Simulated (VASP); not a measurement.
Input of a VASP 6.6.1 run:

File INCAR:

```
PREC = Accurate
ENCUT = 600
EDIFF = 1E-6
ISMEAR = -1
SIGMA = 0.13605693000000002
LREAL = False
LASPH = True
NELM = 120
ALGO = Normal
ISIF = 2
LWAVE = False
LCHARG = False
GGA = CA
NBANDS = 32
GGA_COMPAT = False
```

The input KPOINTS:

```
regular mesh
0
Gamma
  8 8 8
```

The input POSCAR:

```
Lu
1.0
    0.0000000000      3.4723536258      3.4723536258
    3.4723536258      0.0000000000      3.4723536258
    3.4723536258      3.4723536258      0.0000000000
Lu
2
Direct
    0.0000000000      0.0000000000      0.0000000000
    0.2500000000      0.2500000000      0.2500000000
```

Potentials or basis: VASP PAW PBE potentials, release 64 (Lu).

Command:

```sh
$ cat potpaw_PBE.64/Lu/POTCAR > POTCAR
$ mpirun -np 1 vasp_std > vasp.out
```

(1) Predict the pressure.

(2) Estimate the band gap on the k mesh.

## Answers

(1) -0.1 GPa.

(2) zero (bands 25 and 26 overlap by 1.34 eV).

Caveat: the PAW data sets were made with another functional, which shifts forces and pressure a little; spin-orbit coupling is left out, which moves the levels of the heavy elements.

Cost: the LDA single point behind this (2 atoms in its input) needed 76 s on one MPI rank of Intel Xeon (Emerald Rapids). The host was shared with other jobs.
